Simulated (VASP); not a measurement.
# Cd3O (Pm-3m) in VASP: relaxation of cell and atoms with PBE

Aim: the relaxation of cell and atoms of Cd3O with PBE.

Everything below comes from runs of VASP 6.6.1. Logs are shortened: lines on timing, memory, paths and dates and some standing lists are left out, and cuts for length are marked.

### Step 1. The cell of the first run

It takes space group Pm-3m (No. 221, cubic). Conventional cell: a = 4.294 Å, b = 4.294 Å, c = 4.294 Å, α = 90.00°, β = 90.00°, γ = 90.00°. Within 4.0 Å of Cd (site symmetry 4/mmm) lie 8 Cd at 3.04 Å and 4 O at 3.04 Å. Within 4.0 Å of O (site symmetry m-3m) lie 12 Cd at 3.04 Å.

The cell was generated, and may not be a known phase.

### Step 2. Relaxation of cell and atoms, PBE

INCAR

```
SYSTEM = Cd3O
PREC = Accurate ; ENCUT = 600
EDIFF = 1E-7 ; ISMEAR = 0
SIGMA = 0.2 ; LREAL = .FALSE.
LASPH = .TRUE. ; NELM = 120
ALGO = Normal ; ISIF = 3
LWAVE = .FALSE. ; LCHARG = .FALSE.
GGA = PE ; IBRION = 2
NSW = 36 ; EDIFFG = -0.08
GGA_COMPAT = .FALSE. ; NELMIN = 4
```

KPOINTS

```
regular mesh
0
G
  5 5 5
  0 0 0
```

POSCAR

```
Cd3O
1.0
    4.2940808600      0.0000000000      0.0000000000
    0.0000000000      4.2940808600      0.0000000000
    0.0000000000      0.0000000000      4.2940808600
Cd O
3 1
Direct
    0.0000000000      0.5000000000      0.5000000000
    0.5000000000      0.0000000000      0.5000000000
    0.5000000000      0.5000000000      0.0000000000
    0.0000000000      0.0000000000      0.0000000000
```

Potentials or basis: VASP PAW PBE potentials, release 64 (Cd, O).

Run with:

```console
$ cat potpaw_PBE.64/Cd/POTCAR potpaw_PBE.64/O/POTCAR > POTCAR
$ mpirun -np 1 vasp_std > vasp.out
```

OUTCAR:

```text
SYSTEM = Cd3O
   PREC = Accurate
   ENCUT = 600
   EDIFF = 1E-7
   ISMEAR = 0
   LREAL = .FALSE.
   LASPH = .TRUE.
   NELM = 120
   ISIF = 3
   GGA = PE
   IBRION = 2
   NSW = 36
   EDIFFG = -0.08
   NELMIN = 4

 ion  position               nearest neighbor table
   1  0.000  0.500  0.500-   2 3.04   3 3.04   3 3.04   2 3.04   2 3.04   3 3.04   3 3.04   2 3.04

   2  0.500  0.000  0.500-   1 3.04   3 3.04   3 3.04   1 3.04   3 3.04   3 3.04   1 3.04   1 3.04

   3  0.500  0.500  0.000-   1 3.04   2 3.04   1 3.04   2 3.04   2 3.04   2 3.04   1 3.04   1 3.04

   4  0.000  0.000  0.000-

  LATTYP: Found a simple cubic cell.
 ALAT       =     4.2940808600

  Lattice vectors:

 A1 = (   4.2940808600,   0.0000000000,   0.0000000000)
 A2 = (   0.0000000000,   4.2940808600,   0.0000000000)
 A3 = (   0.0000000000,   0.0000000000,   4.2940808600)

Analysis of symmetry for initial positions (statically):
=====================================================================
 Subroutine PRICEL returns:
 Original cell was already a primitive cell.

 Routine SETGRP: Setting up the symmetry group for a
 simple cubic supercell.

 Subroutine GETGRP returns: Found 48 space group operations
 (whereof 48 operations were pure point group operations)
 out of a pool of 48 trial point group operations.

The static configuration has the point symmetry O_h .

Analysis of symmetry for dynamics (positions and initial velocities):
=====================================================================
 Subroutine PRICEL returns:
 Original cell was already a primitive cell.

 Routine SETGRP: Setting up the symmetry group for a
 simple cubic supercell.

 Subroutine GETGRP returns: Found 48 space group operations
 (whereof 48 operations were pure point group operations)
 out of a pool of 48 trial point group operations.

The dynamic configuration has the point symmetry O_h .

 Subroutine INISYM returns: Found 48 space group operations
 (whereof 48 operations are pure point group operations),
 and found     1 'primitive' translations

----------------------------------------------------------------------------------------

                                     Primitive cell

  volume of cell :      79.1791

  direct lattice vectors                    reciprocal lattice vectors
     4.294080860  0.000000000  0.000000000     0.232878707  0.000000000  0.000000000
     0.000000000  4.294080860  0.000000000     0.000000000  0.232878707  0.000000000
     0.000000000  0.000000000  4.294080860     0.000000000  0.000000000  0.232878707

  length of vectors
     4.294080860  4.294080860  4.294080860     0.232878707  0.232878707  0.232878707

  position of ions in fractional coordinates (direct lattice)
     0.000000000  0.500000000  0.500000000
     0.500000000  0.000000000  0.500000000
     0.500000000  0.500000000  0.000000000
     0.000000000  0.000000000  0.000000000

  ion indices of the primitive-cell ions
   primitive index   ion index
                 1           1
                 2           2
                 3           3
                 4           4

----------------------------------------------------------------------------------------

 KPOINTS: regular mesh

Automatic generation of k-mesh.
 Grid dimensions read from file:
 generate k-points for:    5    5    5

 Generating k-lattice:

  Cartesian coordinates                     Fractional coordinates (reciprocal lattice)
     0.046575741  0.000000000  0.000000000     0.200000000  0.000000000  0.000000000
     0.000000000  0.046575741  0.000000000     0.000000000  0.200000000  0.000000000
     0.000000000  0.000000000  0.046575741     0.000000000  0.000000000  0.200000000

  Length of vectors
     0.046575741  0.046575741  0.046575741

  Shift w.r.t. Gamma in fractional coordinates (k-lattice)
     0.000000000  0.000000000  0.000000000

 Subroutine IBZKPT returns following result:
 ===========================================

 Found     10 irreducible k-points:

 Following reciprocal coordinates:
            Coordinates               Weight
  0.000000  0.000000  0.000000      1.000000
  0.200000  0.000000  0.000000      6.000000
  0.400000  0.000000  0.000000      6.000000
  0.200000  0.200000  0.000000     12.000000
  0.400000  0.200000  0.000000     24.000000
  0.400000  0.400000  0.000000     12.000000
  0.200000  0.200000  0.200000      8.000000
  0.400000  0.200000  0.200000     24.000000
  0.400000  0.400000  0.200000     24.000000
  0.400000  0.400000  0.400000      8.000000
   k-points           NKPTS =     10   k-points in BZ     NKDIM =     10   number of bands    NBANDS=     25
   number of dos      NEDOS =    301   number of ions     NIONS =      4
   total plane-waves  NPLWV =  46656
   dimension x,y,z NGX =    36 NGY =   36 NGZ =   36
   dimension x,y,z NGXF=    72 NGYF=   72 NGZF=   72
   ions per type =               3   1
   NGX,Y,Z   is equivalent  to a cutoff of  13.94, 13.94, 13.94 a.u.
   NGXF,Y,Z  is equivalent  to a cutoff of  27.87, 27.87, 27.87 a.u.
 SYSTEM =  Cd3O
   PREC   = accura    normal or accurate (medium, high low for compatibility)
   ISTART =      0    job   : 0-new  1-cont  2-samecut
   ICHARG =      2    charge: 1-file 2-atom 10-const
   ISPIN  =      1    spin polarized calculation?
   LNONCOLLINEAR =      F non collinear calculations
   LSORBIT =      F    spin-orbit coupling
   LASPH  =      T    aspherical Exc in radial PAW
   ENCUT  =  600.0 eV  44.10 Ry    6.64 a.u.   8.58  8.58  8.58*2*pi/ulx,y,z
   NELM   =    120;   NELMIN=  4; NELMDL= -5     # of ELM steps
   EDIFF  = 0.1E-06   stopping-criterion for ELM
   LREAL  =      F    real-space projection
   EDIFFG = -.8E-01   stopping-criterion for IOM
   NSW    =     36    number of steps for IOM
   IBRION =      2    ionic relax: 0-MD 1-quasi-New 2-CG
   NFREE  =      1    steps in history (QN), initial steepest desc. (CG)
   ISIF   =      3    stress and relaxation
   ISYM   =      2    0-nonsym 1-usesym 2-fastsym
   POTIM  = 0.5000    time-step for ionic-motion
   TEBEG  =    0.0;   TEEND  =   0.0 temperature during run
   PSTRESS=    0.0 pullay stress
   NELECT =      42.0000    total number of electrons
   NUPDOWN=      -1.0000    fix difference up-down
   EMIN   =  10.00;   EMAX   =-10.00  energy-range for DOS
   EFERMI =   0.00;   METHOD = LEGACY
   ISMEAR =     0;   SIGMA  =   0.20  broadening in eV -4-tet -1-fermi 0-gaus
   EFERMI_NEDOS =   21; number of points for ismear=-14 and -15
   IALGO  =     38    algorithm
   IMIX   =      4    mixing-type and parameters
     AMIX     =   0.40;   BMIX     =  1.00
     AMIX_MAG =   1.60;   BMIX_MAG =  1.00
  volume/ion in A,a.u.               =      19.79       133.58
  Fermi-wavevector in a.u.,A,eV,Ry     =   1.325219  2.504301 23.894631  1.756206
  Thomas-Fermi vector in A             =   2.454696
   LORBIT       =      0    0 simple, 1 ext, 2 COOP (PROOUT), +10 PAW based schemes
   GGA     = PE    functional components
   LHFCALC =     F    Hartree Fock is set to
   AEXX    =    0.0000 exact exchange contribution
   IVDW    =     0    specifies the selected vdW correction
   LEPSILON=     F    determine dielectric tensor
   LRPA    =     F    only Hartree local field effects (RPA)
 conjugate gradient relaxation of ions
 non-spin polarized calculation
 Gauss-broadening in eV      SIGMA  =   0.20
  energy-cutoff  :      600.00
  volume of cell :       79.18
 maximum number of plane-waves:      2664
 NGX is ok and might be reduce to    36

--------------------------------------- Ionic step        1  -------------------------------------------

 number of electron      42.0000003 magnetization

 Free energy of the ion-electron system (eV)
  ---------------------------------------------------
  ext. energy  EPLUGINS =         0.00000000
  ---------------------------------------------------
  free energy    TOTEN  =        -6.83105671 eV

  energy without entropy =       -6.79087259  energy(sigma->0) =       -6.81096465

------------------------ aborting loop because EDIFF is reached ----------------------------------------

  FORCE on cell =-STRESS in cart. coord.  units (eV):
  Direction    XX          YY          ZZ          XY          YZ          ZX
  --------------------------------------------------------------------------------------
  -------------------------------------------------------------------------------------
  Total       -1.7076260     -1.7076260     -1.7076260     -0.0000000      0.0000000     -0.0000000
  in kB      -34.5535507    -34.5535507    -34.5535507     -0.0000000      0.0000000     -0.0000000
  external PRESSURE =     -34.5535507 kB  Pullay stress =       0.0000000 kB

 VOLUME and BASIS-vectors are now :
 -----------------------------------------------------------------------------
  energy-cutoff  :      600.00
  volume of cell :       79.18
      direct lattice vectors                 reciprocal lattice vectors
     4.294080860  0.000000000  0.000000000     0.232878707  0.000000000  0.000000000
     0.000000000  4.294080860  0.000000000     0.000000000  0.232878707  0.000000000
     0.000000000  0.000000000  4.294080860     0.000000000  0.000000000  0.232878707

 POSITION                                       TOTAL-FORCE (eV/Angst)
 -----------------------------------------------------------------------------------
      0.00000      2.14704      2.14704         0.000000      0.000000      0.000000
      2.14704      0.00000      2.14704         0.000000      0.000000      0.000000
      2.14704      2.14704      0.00000         0.000000      0.000000      0.000000
      0.00000      0.00000      0.00000         0.000000      0.000000      0.000000
 -----------------------------------------------------------------------------------
    total drift:                                0.000000      0.000000      0.000000

  FREE ENERGIE OF THE ION-ELECTRON SYSTEM (eV)
  ---------------------------------------------------
  free  energy   TOTEN  =        -6.8310567088 eV

  energy  without entropy=       -6.7908725865  energy(sigma->0) =       -6.81096465

--------------------------------------- Ionic step        2  -------------------------------------------

 number of electron      42.0000015 magnetization

 Free energy of the ion-electron system (eV)
  ---------------------------------------------------
  ext. energy  EPLUGINS =         0.00000000
  ---------------------------------------------------
  free energy    TOTEN  =        -6.88806862 eV

  energy without entropy =       -6.85088364  energy(sigma->0) =       -6.86947613

 E-fermi :   2.5232     XC(G=0): -10.9421

 val. band max:        2.3929604302   @ k =   0.2000   0.2000   0.0000
 cond. band min:       2.5946642903   @ k =   0.4000   0.4000   0.2000
 fundamental gap:      0.2017038601
 Fermi energy:         2.5231878533

 k-point     1 :       0.0000    0.0000    0.0000
  band No.  band energies     occupation
      1     -14.1653      2.00000
      2      -7.7507      2.00000
      3      -7.3745      2.00000
      4      -7.3745      2.00000
      5      -7.3745      2.00000
      6      -6.9248      2.00000
[... 17 lines left out ...]
     24       5.1289      0.00000
     25       5.1289      0.00000

 k-point     2 :       0.2000    0.0000    0.0000
  band No.  band energies     occupation
      1     -14.1397      2.00000
      2      -7.5987      2.00000
      3      -7.3468      2.00000
      4      -7.2521      2.00000
      5      -7.2521      2.00000
      6      -6.9039      2.00000
[... 17 lines left out ...]
     24       5.3554      0.00000
     25       7.3690      0.00000
[... 194 lines left out ...]
     24       4.8319      0.00000
     25       6.7548      0.00000

 k-point    10 :       0.4000    0.4000    0.4000
  band No.  band energies     occupation
      1     -14.0584      2.00000
      2      -7.2873      2.00000
      3      -7.1687      2.00000
      4      -7.1687      2.00000
      5      -6.7827      2.00000
      6      -6.7827      2.00000
[... 17 lines left out ...]
     24       5.3215      0.00000
     25       5.4579      0.00000

------------------------ aborting loop because EDIFF is reached ----------------------------------------

  FORCE on cell =-STRESS in cart. coord.  units (eV):
  Direction    XX          YY          ZZ          XY          YZ          ZX
  --------------------------------------------------------------------------------------
  -------------------------------------------------------------------------------------
  Total       -0.0601656     -0.0601656     -0.0601656     -0.0000000      0.0000000      0.0000000
  in kB       -1.2958706     -1.2958706     -1.2958706     -0.0000000      0.0000000      0.0000000
  external PRESSURE =      -1.2958706 kB  Pullay stress =       0.0000000 kB

 VOLUME and BASIS-vectors are now :
 -----------------------------------------------------------------------------
  energy-cutoff  :      600.00
  volume of cell :       74.39
      direct lattice vectors                 reciprocal lattice vectors
     4.205643825  0.000000000 -0.000000000     0.237775723  0.000000000 -0.000000000
    -0.000000000  4.205643825 -0.000000000    -0.000000000  0.237775723 -0.000000000
     0.000000000  0.000000000  4.205643825     0.000000000  0.000000000  0.237775723

 POSITION                                       TOTAL-FORCE (eV/Angst)
 -----------------------------------------------------------------------------------
     -0.00000      2.10282      2.10282        -0.000000      0.000000      0.000000
      2.10282      0.00000      2.10282         0.000000      0.000000      0.000000
      2.10282      2.10282     -0.00000         0.000000     -0.000000      0.000000
      0.00000      0.00000      0.00000         0.000000     -0.000000      0.000000
 -----------------------------------------------------------------------------------
    total drift:                                0.000000      0.000000      0.000000

  FREE ENERGIE OF THE ION-ELECTRON SYSTEM (eV)
  ---------------------------------------------------
  free  energy   TOTEN  =        -6.8880686183 eV

  energy  without entropy=       -6.8508836393  energy(sigma->0) =       -6.86947613

 reached required accuracy - stopping structural energy minimisation
```

Wall time 40 s (1 thread of Intel Xeon 8481C, shared host); peak memory 0.22 GiB.

What came out:

* Free energy: -6.8881 eV
* Relaxed volume: 18.60 Å³/atom
* Relaxed cell: a = 4.206 Å, b = 4.206 Å, c = 4.206 Å, α = 90.00°, β = 90.00°, γ = 90.00°
* Space group after relaxing (to 0.1 Å): Pm-3m (No. 221)
* Energy gained by relaxing: 14.3 meV/atom
* Ionic steps: 2
* Pressure after relaxing: -0.1 GPa
* Band gap on the k mesh: zero (bands 21 and 22 overlap by 2.50 eV)

The path:
```
step  energy change (eV)  largest force (eV/Å)  pressure (GPa)  volume (Å³)
   1              0.0000                0.0000           -3.46        79.18
   2             -0.0570                0.0000           -0.13        74.39
```

Final structure:
```
Cd O
1.0
     4.20564    0.00000    0.00000
     0.00000    4.20564    0.00000
     0.00000    0.00000    4.20564
Cd O
3 1
Cartesian
  0.0000 2.1028 2.1028
  2.1028 0.0000 2.1028
  2.1028 2.1028 0.0000
  0.0000 0.0000 0.0000
```

The gap in the log of VASP goes by the Fermi energy; the results here count the filled bands.